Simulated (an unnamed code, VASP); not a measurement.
**MgO in VASP and in the unnamed code**

The input INCAR:

```
ALGO     = Normal         # electronic algorithm
EDIFF    = 1E-6           # SCF threshold, eV
ENCUT    = 520            # plane-wave cutoff, eV
ISIF     = 2              # what is computed and relaxed
ISMEAR   = 0              # smearing method
LASPH    = True           # aspherical terms in the spheres
LCHARG   = False          # write CHGCAR
LREAL    = False          # projectors in reciprocal space
LWAVE    = False          # write WAVECAR
NBANDS   = 36             # bands
NELM     = 80             # most SCF steps
PREC     = Accurate       # precision mode
SIGMA    = 0.05           # smearing width, eV
```

Contents of KPOINTS:

```
k-points
0
Gamma
  9 9 2
```

Contents of POSCAR:

```
MgO
1.0
    2.0806186598     -2.0806186598      0.0000000000
    2.0806186598      0.0000000000     -2.0806186598
    8.9583690692      8.1781370718      7.3979050744
Mg O
6 6
Direct
    1.0000000000     -0.1431069186      0.3816184496
    0.3333333333      0.2538294897      0.2120102498
    0.6666666667      0.4599566732      0.5512266494
    1.0000000000      0.6660838566      0.8904430490
    0.3333333333      0.0630202649      0.7208348492
    0.6666666667      0.6507658979      0.0424020500
    0.6666666667      0.5553612855      0.2968143497
    0.0000000000     -0.0477023062      0.1272061499
    0.3333333333      0.1584248773      0.4664225495
    0.6666666667      0.3645520608      0.8056389491
    1.0000000000      0.7614884690      0.6360307493
    0.3333333333     -0.0323843475      0.9752471489
```

Input for the unnamed code:

```yaml
crystal:
  lattice:
    - [2.0806186598, -2.0806186598, 0.0]
    - [2.0806186598, 0.0, -2.0806186598]
    - [8.9583690692, 8.1781370718, 7.3979050744]
  atoms:
    - { symbol: Mg, position: [1.0, -0.1431069186, 0.3816184496] }
    - { symbol: Mg, position: [0.3333333333, 0.2538294897, 0.2120102498] }
    - { symbol: Mg, position: [0.6666666667, 0.4599566732, 0.5512266494] }
    - { symbol: Mg, position: [1.0, 0.6660838566, 0.890443049] }
    - { symbol: Mg, position: [0.3333333333, 0.0630202649, 0.7208348492] }
    - { symbol: Mg, position: [0.6666666667, 0.6507658979, 0.04240205] }
    - { symbol: O, position: [0.6666666667, 0.5553612855, 0.2968143497] }
    - { symbol: O, position: [0.0, -0.0477023062, 0.1272061499] }
    - { symbol: O, position: [0.3333333333, 0.1584248773, 0.4664225495] }
    - { symbol: O, position: [0.6666666667, 0.3645520608, 0.8056389491] }
    - { symbol: O, position: [1.0, 0.761488469, 0.6360307493] }
    - { symbol: O, position: [0.3333333333, -0.0323843475, 0.9752471489] }
basis:
  ecutwfc: 520.0
kpoints:
  mp_grid: { grid: [9, 9, 2] }
hamiltonian:
  xc: lda
  pseudopotentials: { kind: paw, paw: { folder: soft_1 } }
scf:
  occupations: { method: gaussian, width: 0.05 }
output:
  forces: true
  stress: true
  eigenvalues: true
```

Alike in both runs: task single point; functional LDA; k mesh 9 × 9 × 2; occupations gaussian, width 0.05 eV; no spin polarisation.

|  | VASP | unnamed code |
| --- | --- | --- |
| version | VASP 6.6.1 | unnamed code |
| potentials or method | VASP PAW LDA potentials, release 64 (Mg, O), cutoff 520 eV | scalar-relativistic, plane waves, PAW |
| valence electrons in the cell | 48 | 96 |

```csv
,VASP,unnamed code,unnamed code less VASP
gap on the k mesh at the Fermi level (eV),4.37,4.41,+0.033
least direct gap on the mesh (eV),4.37,4.41,+0.033
pressure (GPa),24.3,23.3,-0.99
"traceless stress, the component that is largest in VASP (GPa)",31.57,28.07,-3.499
rms of the force components (eV/Å),8.613,7.611,-1.0019
```

LDA's correlation is that of Perdew and Zunger in VASP and of Perdew and Wang (1992) in the unnamed code. Atom by atom the forces differ by 1.004 eV/Å (rms over components). VASP's potentials hold 48 valence electrons a cell and the unnamed code's 96, so a difference there can come from the potentials and not from the codes.

Time and hardware:

- unnamed code: 61 s of wall time on 2 threads of an Arm Neoverse N1, started by `dft run input.yaml --threads 2 --pin off --max-ram 4096MiB --backend cpu --events-out ev --progress --plain --runs-dir out`.

Each time is that of a single run on a host shared with other jobs, which can slow it. A run may also have computed things that aren't shown. The unnamed code was a development build. These times show the scale of the cost.
